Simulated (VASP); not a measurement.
# CO: single point with PBE

Crystal: CO.

```xyz
8
Lattice="5.5761 -0.0001 -0.0005 -0.0001 5.5743 0.0008 -0.0005 0.0008 5.5721" Properties=species:S:1:pos:R:3 pbc="T T T"
C     5.5245    5.0338    5.4431
C     2.9245    0.2210    2.4058
C     3.0053    3.0887    0.3721
C     0.4047    2.2876    2.8673
O     0.1883    0.3417    0.5742
O     2.2340    5.2649    3.2406
O     2.6722    2.5401    4.8962
O     5.5792    3.2978    2.6041
```

```json
{"Program": "VASP 6.6.1", "Task": "single point", "Functional": "PBE", "Potentials or basis": "VASP PAW PBE potentials, release 64 (C, O)", "Cutoff": "520 eV", "k mesh": "3 × 3 × 3", "Occupations": "methfessel-paxton, width 0.15 eV", "Spin": "no spin polarisation"}
```

| Quantity | Value |
| --- | --- |
| Pressure | -3.4 GPa |
| Largest force | 7.253 eV/Å |
| Band gap on the k mesh | 5.08 eV |

Forces on the atoms (eV/Å):
```
C    0.202  0.936  0.772
C   -3.308 -2.536  4.023
C   -1.975 -3.240 -6.160
C    0.949 -2.655  0.776
O   -0.228 -0.913 -0.864
O    3.455  2.485 -3.974
O    2.027  3.204  6.183
O   -1.121  2.718 -0.755
```

Stress tensor (GPa, compression positive):
```
-1.56 -3.93  0.90
-3.93 -0.12 -2.26
 0.90 -2.26 -8.45
```

Levels at points of the mesh, in eV from the valence-band top:
```
           k point  band 18  band 19  band 20  band 21  band 22  band 23
(0.00, 0.00, 0.00)    -0.35    -0.29    -0.01     5.17     5.45     5.68
```

It took 46 s on 1 thread of Intel Xeon 8481C (shared host), peak memory 0.27 GiB.

Caveat: the stress differs along the axes, from -8 to -0 GPa; this functional lacks dispersion, which holds the molecules together, so the pressure and a relaxed volume are unreliable; forces of over 1 eV/Å act on the atoms, so gaps and moduli don't describe the material at rest. A k mesh can miss the band edges.
